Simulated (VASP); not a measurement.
# Sc (P6_3/mmc) in VASP: single point with LDA

Aim: the single point of Sc with LDA.

All numbers are computed with VASP 6.6.1; they aren't measurements. Logs are shortened: lines on timing, memory, paths and dates and some standing lists are left out, and cuts for length are marked.

## (1) The cell of the first run

The structure is hexagonal, space group P6_3/mmc (No. 194). The conventional cell has a = 3.228 Å, b = 3.228 Å, c = 4.989 Å, α = 90.00°, β = 90.00°, γ = 120.00°. Within 4.1 Å of Sc (site symmetry -6m2) lie 12 Sc at 3.11 to 3.23 Å.

## (2) Single point, LDA, collinear spin (22.51 Å³/atom)

INCAR

```
ALGO = Normal
EDIFF = 1E-7
ENCUT = 520
GGA = CA
ISIF = 2
ISMEAR = -1
ISPIN = 2
LASPH = T
LCHARG = T
LELF = T
LMAXMIX = 4
LORBIT = 11
LREAL = F
LVHAR = T
LWAVE = F
MAGMOM = 1 1
NBANDS = 22
NELM = 150
PREC = Accurate
SIGMA = 0.05
```

KPOINTS

```
k-points
0
Gamma
  18 18 11
```

POSCAR

```
Sc
1.0
    3.2280843683      0.0000000000      0.0000000000
   -1.6140421842      2.7956030685      0.0000000000
    0.0000000000      0.0000000000      4.9887837251
Sc
2
Direct
    0.3333333333      0.6666666667      0.2500000000
    0.6666666667      0.3333333333      0.7500000000
```

Potentials or basis: VASP PAW LDA potentials, release 64 (Sc_sv).

Launch:

```console
$ cat potpaw_LDA.64/Sc_sv/POTCAR > POTCAR
$ mpirun -np 1 vasp_std > vasp.out
```

OUTCAR:

```text
EDIFF = 1E-7
   ENCUT = 520
   GGA = CA
   ISIF = 2
   ISMEAR = -1
   ISPIN = 2
   LASPH = T
   LORBIT = 11
   LREAL = F
   NELM = 150
   PREC = Accurate

 ion  position               nearest neighbor table
   1  0.333  0.667  0.250-   2 3.11   2 3.11   2 3.11   2 3.11   2 3.11   2 3.11
   2  0.667  0.333  0.750-   1 3.11   1 3.11   1 3.11   1 3.11   1 3.11   1 3.11

  LATTYP: Found a hexagonal cell.
 ALAT       =     3.2280843683
 C/A-ratio  =     1.5454316418

  Lattice vectors:

 A1 = (   3.2280843683,   0.0000000000,   0.0000000000)
 A2 = (  -1.6140421842,   2.7956030685,   0.0000000000)
 A3 = (   0.0000000000,   0.0000000000,   4.9887837251)

Analysis of symmetry for initial positions (statically):
=====================================================================
 Subroutine PRICEL returns:
 Original cell was already a primitive cell.

 Routine SETGRP: Setting up the symmetry group for a
 hexagonal supercell.

 Subroutine GETGRP returns: Found 24 space group operations
 (whereof 12 operations were pure point group operations)
 out of a pool of 24 trial point group operations.

The static configuration has the point symmetry D_3d.
 The point group associated with its full space group is D_6h.

Analysis of symmetry for dynamics (positions and initial velocities):
=====================================================================
 Subroutine PRICEL returns:
 Original cell was already a primitive cell.

 Routine SETGRP: Setting up the symmetry group for a
 hexagonal supercell.

 Subroutine GETGRP returns: Found 24 space group operations
 (whereof 12 operations were pure point group operations)
 out of a pool of 24 trial point group operations.

The dynamic configuration has the point symmetry D_3d.
 The point group associated with its full space group is D_6h.

Analysis of structural, dynamic, and magnetic symmetry:
=====================================================================
 Subroutine PRICEL returns:
 Original cell was already a primitive cell.

 Routine SETGRP: Setting up the symmetry group for a
 hexagonal supercell.

 Subroutine GETGRP returns: Found 24 space group operations
 (whereof 12 operations were pure point group operations)
 out of a pool of 24 trial point group operations.

The overall configuration has the point symmetry D_3d.
 The point group associated with its full space group is D_6h.

 Subroutine INISYM returns: Found 24 space group operations
 (whereof 12 operations are pure point group operations),
 and found     1 'primitive' translations

[... 115 lines left out ...]
  volume/ion in A,a.u.               =      22.51       151.91
  Fermi-wavevector in a.u.,A,eV,Ry     =   1.289468  2.436742 22.622798  1.662729
  Thomas-Fermi vector in A             =   2.421359
   LORBIT       =     11    0 simple, 1 ext, 2 COOP (PROOUT), +10 PAW based schemes
   GGA     = CA    functional components
   LHFCALC =     F    Hartree Fock is set to
   AEXX    =    0.0000 exact exchange contribution
   IVDW    =     0    specifies the selected vdW correction
   LEPSILON=     F    determine dielectric tensor
   LRPA    =     F    only Hartree local field effects (RPA)
 spin polarized calculation
  energy-cutoff  :      520.00
  volume of cell :       45.02
 maximum number of plane-waves:      1242
   NGX = 13   NGY = 13   NGZ = 19

 number of electron      21.9999998 magnetization       0.0010145

 number of electron      21.9999998 magnetization      -0.0000167

 Free energy of the ion-electron system (eV)
  ---------------------------------------------------
  ext. energy  EPLUGINS =         0.00000000
  ---------------------------------------------------
  free energy    TOTEN  =       -13.46406677 eV

  energy without entropy =      -13.43439425  energy(sigma->0) =      -13.44923051

 E-fermi :   4.0004     XC(G=0): -10.5230

 val. band max:        4.0001341902   @ k =   0.3889  -0.0000   0.1818
 cond. band min:       4.0035365263   @ k =   0.2222   0.0000   0.0909
 fundamental gap:      0.0034023361
 Fermi energy:         4.0003658906

 spin component 1

 k-point     1 :       0.0000    0.0000    0.0000
  band No.  band energies     occupation
      1     -44.5907      1.00000
      2     -44.4769      1.00000
      3     -23.8616      1.00000
      4     -23.3807      1.00000
      5     -23.3807      1.00000
      6     -23.2857      1.00000
[... 589 lines left out ...]
     21      12.3220      0.00000
     22      12.6894      0.00000

 [... further k-points ...]

 spin component 2

 k-point     1 :       0.0000    0.0000    0.0000
  band No.  band energies     occupation
      1     -44.5907      1.00000
      2     -44.4769      1.00000
      3     -23.8616      1.00000
      4     -23.3807      1.00000
      5     -23.3807      1.00000
      6     -23.2857      1.00000
[... 589 lines left out ...]
     21      12.3220      0.00000
     22      12.6894      0.00000

 [... further k-points ...]

------------------------ aborting loop because EDIFF is reached ----------------------------------------

  FORCE on cell =-STRESS in cart. coord.  units (eV):
  Direction    XX          YY          ZZ          XY          YZ          ZX
  --------------------------------------------------------------------------------------
  -------------------------------------------------------------------------------------
  Total        0.0509576      0.0509576      0.0244826     -0.0000000      0.0000000      0.0000000
  in kB        1.8134452      1.8134452      0.8712710     -0.0000000      0.0000000      0.0000000
  external PRESSURE =       1.4993872 kB  Pullay stress =       0.0000000 kB

 VOLUME and BASIS-vectors are now :
 -----------------------------------------------------------------------------
  energy-cutoff  :      520.00
  volume of cell :       45.02
      direct lattice vectors                 reciprocal lattice vectors
     3.228084368  0.000000000  0.000000000     0.309781247  0.178852286  0.000000000
    -1.614042184  2.795603069  0.000000000     0.000000000  0.357704572  0.000000000
     0.000000000  0.000000000  4.988783725     0.000000000  0.000000000  0.200449660

 POSITION                                       TOTAL-FORCE (eV/Angst)
 -----------------------------------------------------------------------------------
     -0.00000      1.86374      1.24720        -0.000000     -0.000000      0.000000
      1.61404      0.93187      3.74159         0.000000      0.000000      0.000000
 -----------------------------------------------------------------------------------
    total drift:                                0.000000     -0.000000      0.000000

  FREE ENERGIE OF THE ION-ELECTRON SYSTEM (eV)
  ---------------------------------------------------
  free  energy   TOTEN  =       -13.4640667742 eV

  energy  without entropy=      -13.4343942508  energy(sigma->0) =      -13.44923051

 total charge

# of ion       s       p       d       tot
------------------------------------------
    1        2.298   6.112   1.095   9.505
    2        2.298   6.112   1.095   9.505
--------------------------------------------------
tot          4.597  12.224   2.190  19.011

 magnetization (x)

# of ion       s       p       d       tot
------------------------------------------
    1       -0.000  -0.000  -0.000  -0.000
    2       -0.000  -0.000  -0.000  -0.000
--------------------------------------------------
tot         -0.000  -0.000  -0.000  -0.000
```

stdout:

```text
POSCAR found type information on POSCAR Sc
 POSCAR found :  1 types and       2 ions
 scaLAPACK will be used
 LDA part: xc-table for (Slater(with rela. corr.)+CA(PZ))
 , standard interpolation
 POSCAR, INCAR and KPOINTS ok, starting setup
 FFT: planning ... GRIDC
 FFT: planning ... GRID_SOFT
 FFT: planning ... GRID
 WAVECAR not read
 entering main loop
```

Run time: 3.4 min. Hardware: 1 thread of Intel Xeon 8481C, shared host; peak memory 0.38 GiB.

What came out:

```
Free energy                                           : -13.4641 eV
Pressure                                              : 0.1 GPa
Band gap on the k mesh                                : zero (filled and empty bands overlap)
Net moment                                            : 0.00 μB per cell
Valence electrons inside the program's atomic spheres : Sc 9.51
```

Stress tensor (GPa, compression positive):
```
0.18 0.00 0.00
0.00 0.18 0.00
0.00 0.00 0.09
```
